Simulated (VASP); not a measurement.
Here is a VASP 6.6.1 calculation.

File INCAR:

```
SYSTEM = KI
  PREC = Accurate
  ENCUT = 500
  EDIFF = 1E-6
  ISMEAR = 0
  SIGMA = 0.01
  LREAL = .FALSE.
  LASPH = .TRUE.
  NELM = 120
  ALGO = Normal
  ISIF = 2
  LWAVE = .FALSE.
  LCHARG = .FALSE.
  GGA = CA
  NBANDS = 15
  GGA_COMPAT = .FALSE.
```

File KPOINTS:

```
regular mesh
0
G
  2 2 2
  0 0 0
```

POSCAR

```
KI
1.0
    0.0000000000      3.5445661365      3.5445661365
    3.5445661365      0.0000000000      3.5445661365
    3.5445661365      3.5445661365      0.0000000000
K I
1 1
Direct
    0.0000000000      0.0000000000      0.0000000000
    0.5000000000      0.5000000000      0.5000000000
```

Potentials or basis: VASP PAW LDA potentials, release 64 (K_sv, I).

Launch:

```sh
$ cat potpaw_LDA.64/K_sv/POTCAR potpaw_LDA.64/I/POTCAR > POTCAR
$ mpirun -np 1 vasp_std > vasp.out
```

Task: Predict the band gap on the k mesh.

Result: 3.53 eV.

Task: Estimate the pressure.

Result: -0.7 GPa.

Caveat: the k points lie up to 0.77 Å⁻¹ apart; spin-orbit coupling is left out, which moves the levels of the heavy elements. LDA gaps usually lie below the measured ones, often by a third to a half.

Cost: the LDA single point behind this (2 atoms in its input) took 6.5 s of wall time on one MPI rank of Intel Xeon Platinum 8375C (Ice Lake). The host was shared with other jobs.
